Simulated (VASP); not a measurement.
A run of VASP 6.6.1 is set up as follows.

Contents of POSCAR:

```
ZnGeP2
1.0
   -2.7233405848      2.7233405848      5.3655858440
    2.7233405848     -2.7233405848      5.3655858440
    2.7233405848      2.7233405848     -5.3655858440
Zn Ge P
2 2 4
Direct
    0.7500000000      0.2500000000      0.5000000000
    0.0000000000      0.0000000000      0.0000000000
    0.2500000000      0.7500000000      0.5000000000
    0.5000000000      0.5000000000      0.0000000000
    0.1292100357      0.6250000000      0.0042100357
    0.8750000000      0.8707899643      0.4957899643
    0.3750000000      0.3792100357      0.5042100357
    0.6207899643      0.1250000000      0.9957899643
```

The input INCAR.step1:

```
PREC = Accurate ; ENCUT = 550
ISMEAR = -1 ; SIGMA = 0.02
LREAL = F ; LASPH = T
NELM = 120 ; NBANDS = 46
GGA = PE ; ALGO = Normal
EDIFF = 1E-5 ; LWAVE = T
LCHARG = F ; GGA_COMPAT = F
```

The input INCAR.step2:

```
PREC = Accurate ; ENCUT = 550
EDIFF = 1E-6 ; ISMEAR = -1
SIGMA = 0.02 ; LREAL = F
LASPH = T ; NELM = 120
ALGO = Normal ; ISIF = 2
LWAVE = F ; LCHARG = F
METAGGA = R2SCAN ; LMIXTAU = T
NBANDS = 46 ; ISTART = 1
GGA_COMPAT = F
```

File KPOINTS:

```
Automatic mesh
0
Gamma
  6 6 6
```

Potentials or basis: VASP PAW PBE potentials, release 64 (Zn, Ge_d, P).

Run with:

```console
$ cat potpaw_PBE.64/Zn/POTCAR potpaw_PBE.64/Ge_d/POTCAR potpaw_PBE.64/P/POTCAR > POTCAR
$ cp INCAR.step1 INCAR
$ mpirun -np 1 vasp_std > vasp.out
$ cp INCAR.step2 INCAR
$ mpirun -np 1 vasp_std > vasp.out
```

Q: Estimate the largest force.

A: 0.012 eV/Å.

Q: What does it give for the band gap on the k mesh?

A: 1.50 eV (least direct gap 1.63 eV).

Forces on the atoms (eV/Å):
```
Zn   0.000  0.000  0.000
Zn   0.000  0.000  0.000
Ge   0.000  0.000  0.000
Ge   0.000  0.000  0.000
P    0.000  0.012  0.000
P   -0.012  0.000  0.000
P    0.012  0.000  0.000
P    0.000 -0.012  0.000
```

Caveat: the PAW data sets were made with another functional, which shifts forces and pressure a little. A k mesh can miss the band edges.

The r2SCAN single point behind this (8 atoms in its input) needed 40 min of wall time on one MPI rank of virtual AMD Turin. The host was shared, so the time is rough.
